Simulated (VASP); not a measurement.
# Pd (P6_3/mmc) in VASP: a series of runs

Runs on Pd. Level: LDA. Tasks: single point, relaxation of cell and atoms.

All numbers are computed with VASP 6.6.1; they aren't measurements. Logs are shortened: lines on timing, memory, paths and dates and some standing lists are left out, and cuts for length are marked.

**1. The cell of the first run**

It takes space group P6_3/mmc (No. 194, hexagonal). The conventional cell has a = 2.689 Å, b = 2.689 Å, c = 4.536 Å, α = 90.00°, β = 90.00°, γ = 120.00°. Within 3.5 Å of Pd (site symmetry -6m2) lie 12 Pd at 2.69 to 2.75 Å.

This isn't the form of Pd at room conditions, which is fcc.

**2. Single point, LDA**

File INCAR:

```
SYSTEM = Pd
  ALGO = Normal
  EDIFF = 1E-7
  ENCUT = 520
  GGA = CA
  ISIF = 2
  ISMEAR = 0
  LASPH = .TRUE.
  LCHARG = .FALSE.
  LREAL = .FALSE.
  LWAVE = .FALSE.
  NBANDS = 17
  NELM = 60
  PREC = Accurate
  SIGMA = 0.05
```

File KPOINTS:

```
k-points
0
G
  18 18 10
  0 0 0
```

File POSCAR:

```
Pd
1.0
    2.6893131813      0.0000000000      0.0000000000
   -1.3446565907      2.3290135338      0.0000000000
    0.0000000000      0.0000000000      4.5364348195
Pd
2
Direct
    0.3333333333      0.6666666667      0.2500000000
    0.6666666667      0.3333333333      0.7500000000
```

Potentials or basis: VASP PAW LDA potentials, release 64 (Pd).

The run is started by

```
cat potpaw_LDA.64/Pd/POTCAR > POTCAR
mpirun -np 1 vasp_std > vasp.out
```

OUTCAR:

```text
SYSTEM = Pd
   EDIFF = 1E-7
   ENCUT = 520
   GGA = CA
   ISIF = 2
   ISMEAR = 0
   LASPH = .TRUE.
   LREAL = .FALSE.
   NELM = 60
   PREC = Accurate

 ion  position               nearest neighbor table
   1  0.333  0.667  0.250-   2 2.75   2 2.75   2 2.75   2 2.75   2 2.75   2 2.75
   2  0.667  0.333  0.750-   1 2.75   1 2.75   1 2.75   1 2.75   1 2.75   1 2.75

  LATTYP: Found a hexagonal cell.
 ALAT       =     2.6893131813
 C/A-ratio  =     1.6868376844

  Lattice vectors:

 A1 = (   2.6893131813,   0.0000000000,   0.0000000000)
 A2 = (  -1.3446565907,   2.3290135338,   0.0000000000)
 A3 = (   0.0000000000,   0.0000000000,   4.5364348195)

Analysis of symmetry for initial positions (statically):
=====================================================================
 Subroutine PRICEL returns:
 Original cell was already a primitive cell.

 Routine SETGRP: Setting up the symmetry group for a
 hexagonal supercell.

 Subroutine GETGRP returns: Found 24 space group operations
 (whereof 12 operations were pure point group operations)
 out of a pool of 24 trial point group operations.

The static configuration has the point symmetry D_3d.
 The point group associated with its full space group is D_6h.

Analysis of symmetry for dynamics (positions and initial velocities):
=====================================================================
 Subroutine PRICEL returns:
 Original cell was already a primitive cell.

 Routine SETGRP: Setting up the symmetry group for a
 hexagonal supercell.

 Subroutine GETGRP returns: Found 24 space group operations
 (whereof 12 operations were pure point group operations)
 out of a pool of 24 trial point group operations.

The dynamic configuration has the point symmetry D_3d.
 The point group associated with its full space group is D_6h.

 Subroutine INISYM returns: Found 24 space group operations
 (whereof 12 operations are pure point group operations),
 and found     1 'primitive' translations

----------------------------------------------------------------------------------------

                                     Primitive cell

  volume of cell :      28.4137

  direct lattice vectors                    reciprocal lattice vectors
     2.689313181  0.000000000  0.000000000     0.371842152  0.214683166  0.000000000
    -1.344656591  2.329013534  0.000000000     0.000000000  0.429366333  0.000000000
     0.000000000  0.000000000  4.536434820     0.000000000  0.000000000  0.220437423

  length of vectors
[... 83 lines left out ...]
   LREAL  =      F    real-space projection
   EDIFFG = 0.1E-05   stopping-criterion for IOM
   NSW    =      0    number of steps for IOM
   IBRION =     -1    ionic relax: 0-MD 1-quasi-New 2-CG
   NFREE  =      0    steps in history (QN), initial steepest desc. (CG)
   ISIF   =      2    stress and relaxation
   ISYM   =      2    0-nonsym 1-usesym 2-fastsym
   POTIM  = 0.5000    time-step for ionic-motion
   TEBEG  =    0.0;   TEEND  =   0.0 temperature during run
   PSTRESS=    0.0 pullay stress
   NELECT =      20.0000    total number of electrons
   NUPDOWN=      -1.0000    fix difference up-down
   EMIN   =  10.00;   EMAX   =-10.00  energy-range for DOS
   EFERMI =   0.00;   METHOD = LEGACY
   ISMEAR =     0;   SIGMA  =   0.05  broadening in eV -4-tet -1-fermi 0-gaus
   EFERMI_NEDOS =   21; number of points for ismear=-14 and -15
   IALGO  =     38    algorithm
   IMIX   =      4    mixing-type and parameters
     AMIX     =   0.40;   BMIX     =  1.00
     AMIX_MAG =   1.60;   BMIX_MAG =  1.00
  volume/ion in A,a.u.               =      14.21        95.87
  Fermi-wavevector in a.u.,A,eV,Ry     =   1.456271  2.751953 28.854210  2.120725
  Thomas-Fermi vector in A             =   2.573208
   LORBIT       =      0    0 simple, 1 ext, 2 COOP (PROOUT), +10 PAW based schemes
   GGA     = CA    functional components
   LHFCALC =     F    Hartree Fock is set to
   AEXX    =    0.0000 exact exchange contribution
   IVDW    =     0    specifies the selected vdW correction
   LEPSILON=     F    determine dielectric tensor
   LRPA    =     F    only Hartree local field effects (RPA)
 non-spin polarized calculation
 Gauss-broadening in eV      SIGMA  =   0.05
  energy-cutoff  :      520.00
  volume of cell :       28.41
 maximum number of plane-waves:       780
 NGX is ok and might be reduce to    20

 number of electron      19.9999992 magnetization

 Free energy of the ion-electron system (eV)
  ---------------------------------------------------
  ext. energy  EPLUGINS =         0.00000000
  ---------------------------------------------------
  free energy    TOTEN  =       -12.91407452 eV

  energy without entropy =      -12.90750417  energy(sigma->0) =      -12.91078935

 E-fermi :  10.2493     XC(G=0): -13.7451

 val. band max:       10.2440325840   @ k =   0.4444  -0.0000   0.1000
 cond. band min:      10.2533290844   @ k =   0.4444  -0.0000   0.2000
 fundamental gap:      0.0092965004
 Fermi energy:        10.2493422759

 k-point     1 :       0.0000    0.0000    0.0000
  band No.  band energies     occupation
      1       2.7161      2.00000
      2       4.5646      2.00000
      3       6.9997      2.00000
      4       7.2914      2.00000
      5       7.2914      2.00000
      6       7.6549      2.00000
[... 457 lines left out ...]
      4       7.2591      2.00000
      5       7.5517      2.00000
      6       7.7695      2.00000
[... 9 lines left out ...]
     16      24.5747      0.00000
     17      24.8032      0.00000

 [... further k-points ...]

------------------------ aborting loop because EDIFF is reached ----------------------------------------

  FORCE on cell =-STRESS in cart. coord.  units (eV):
  Direction    XX          YY          ZZ          XY          YZ          ZX
  --------------------------------------------------------------------------------------
  -------------------------------------------------------------------------------------
  Total        0.0614589      0.0614589      0.0247282     -0.0000000     -0.0000000      0.0000000
  in kB        3.4655098      3.4655098      1.3943630     -0.0000000     -0.0000000      0.0000000
  external PRESSURE =       2.7751276 kB  Pullay stress =       0.0000000 kB

 VOLUME and BASIS-vectors are now :
 -----------------------------------------------------------------------------
  energy-cutoff  :      520.00
  volume of cell :       28.41
      direct lattice vectors                 reciprocal lattice vectors
     2.689313181  0.000000000  0.000000000     0.371842152  0.214683166  0.000000000
    -1.344656591  2.329013534  0.000000000     0.000000000  0.429366333  0.000000000
     0.000000000  0.000000000  4.536434820     0.000000000  0.000000000  0.220437423

 POSITION                                       TOTAL-FORCE (eV/Angst)
 -----------------------------------------------------------------------------------
     -0.00000      1.55268      1.13411        -0.000000      0.000000      0.000000
      1.34466      0.77634      3.40233         0.000000     -0.000000      0.000000
 -----------------------------------------------------------------------------------
    total drift:                               -0.000000      0.000000     -0.000000

  FREE ENERGIE OF THE ION-ELECTRON SYSTEM (eV)
  ---------------------------------------------------
  free  energy   TOTEN  =       -12.9140745156 eV

  energy  without entropy=      -12.9075041748  energy(sigma->0) =      -12.91078935
```

OSZICAR:

```text
N       E                     dE             d eps       ncg     rms          rms(c)
DAV:   1     0.108198827326E+03    0.10820E+03   -0.10601E+04  7548   0.117E+03
DAV:   2    -0.117487580755E+02   -0.11995E+03   -0.11346E+03  7889   0.258E+02
DAV:   3    -0.135885365285E+02   -0.18398E+01   -0.18237E+01  9175   0.356E+01
DAV:   4    -0.136001357198E+02   -0.11599E-01   -0.11598E-01  9122   0.270E+00
DAV:   5    -0.136003044111E+02   -0.16869E-03   -0.16869E-03  9112   0.345E-01    0.129E+01
DAV:   6    -0.129574514589E+02    0.64285E+00   -0.12978E+00  8091   0.119E+01    0.611E+00
DAV:   7    -0.129228959533E+02    0.34556E-01   -0.17793E-02  9346   0.122E+00    0.282E+00
DAV:   8    -0.129140929733E+02    0.88030E-02   -0.38026E-03  8417   0.548E-01    0.155E-01
DAV:   9    -0.129140710534E+02    0.21920E-04   -0.11134E-04  9128   0.105E-01    0.503E-02
DAV:  10    -0.129140732965E+02   -0.22431E-05   -0.88318E-06  9059   0.272E-02    0.924E-03
DAV:  11    -0.129140745154E+02   -0.12189E-05   -0.60833E-07  9573   0.630E-03    0.157E-03
DAV:  12    -0.129140745156E+02   -0.20145E-09   -0.81044E-09  4250   0.860E-04
   1 F= -.12914075E+02 E0= -.12910789E+02  d E =-.657034E-02
```

It took 54 s on 1 thread of Intel Xeon Platinum 8488C (Sapphire Rapids), shared host; peak memory 0.2 GiB.

Results:

* Free energy: -12.9141 eV
* Pressure: 0.3 GPa
* Band gap on the k mesh: zero (bands 10 and 11 overlap by 0.99 eV)

Levels at points of the mesh, in eV from the Fermi level:
```csv
k point,band 7,band 8,band 9,band 10,band 11,band 12,band 13,band 14
"(0.00, 0.00, 0.00)",-2.59,-1.71,-1.71,-0.23,-0.23,0.58,7.06,17.23
"(0.50, 0.00, 0.00)",-1.91,0.03,0.07,0.27,2.68,4.72,9.81,10.07
"(0.00, 0.00, 0.50)",-2.98,-2.98,-0.73,-0.73,-0.73,-0.73,14.09,14.09
"(0.50, 0.00, 0.50)",-0.52,-0.52,0.19,0.19,2.61,2.61,8.58,8.58
```

**3. Relaxation of cell and atoms, LDA**

This run uses another cell than the first one, of 14.71 Å³/atom.

File INCAR:

```
SYSTEM = Pd
ALGO = Normal
EDIFF = 1E-7
EDIFFG = -0.03
ENCUT = 600
GGA = CA
IBRION = 2
ISIF = 3
ISMEAR = 0
LASPH = .True.
LCHARG = .False.
LREAL = .False.
LWAVE = .False.
NELM = 80
NSW = 60
PREC = Accurate
SIGMA = 0.05
```

File KPOINTS:

```
k-points
0
Gamma
  18 18 10
  0 0 0
```

File POSCAR:

```
Pd
1.0
    2.7500000000      0.0000000000      0.0000000000
   -1.3750000000      2.3815698604      0.0000000000
    0.0000000000      0.0000000000      4.4907500000
Pd
2
Direct
    0.3333333333      0.6666666667      0.2500000000
    0.6666666667      0.3333333333      0.7500000000
```

Potentials or basis: VASP PAW LDA potentials, release 64 (Pd).

The run is started by

```
cat potpaw_LDA.64/Pd/POTCAR > POTCAR
mpirun -np 1 vasp_std > vasp.out
```

It took 3.6 min on 1 thread of Intel Xeon Platinum 8488C (Sapphire Rapids), shared host; peak memory 0.23 GiB.

The run converged. Its results:

```
Free energy                           : -12.9146 eV
Relaxed volume                        : 14.20 Å³/atom
Relaxed cell                          : a = 2.690 Å, b = 2.690 Å, c = 4.532 Å, α = 90.00°, β = 90.00°, γ = 120.00°
Space group after relaxing (to 0.1 Å) : P6_3/mmc (No. 194)
Energy gained by relaxing             : 15.0 meV/atom
Ionic steps                           : 7
Pressure after relaxing               : 0.3 GPa
Band gap on the k mesh                : zero (bands 10 and 11 overlap by 0.99 eV)
```

The path:
```csv
step,energy change (eV),largest force (eV/Å),pressure (GPa),volume (Å³)
1,0.0000,0.0000,-6.80,29.41
2,0.0439,0.0000,15.31,26.83
3,-0.0244,0.0000,0.35,28.40
4,-0.0244,0.0000,0.51,28.38
5,-0.0290,0.0000,0.35,28.40
6,-0.0299,0.0000,0.33,28.40
7,-0.0299,0.0000,0.33,28.40
```

Final structure:
```xyz
2
Lattice="2.6901 0.0000 0.0000 -1.3451 2.3297 0.0000 0.0000 0.0000 4.5322" Properties=species:S:1:pos:R:3 pbc="T T T"
Pd    0.0000    1.5532    1.1330
Pd    1.3451    0.7766    3.3991
```

Levels at points of the mesh, in eV from the Fermi level:
```tsv
k point	band 8	band 9	band 10	band 11	band 12	band 13
(0.00, 0.00, 0.00)	-1.72	-1.72	-0.23	-0.23	0.59	7.08
(0.50, 0.00, 0.00)	0.04	0.07	0.26	2.68	4.72	9.82
(0.00, 0.00, 0.50)	-2.98	-0.73	-0.73	-0.73	-0.73	14.12
(0.50, 0.00, 0.50)	-0.52	0.18	0.18	2.61	2.61	8.58
```
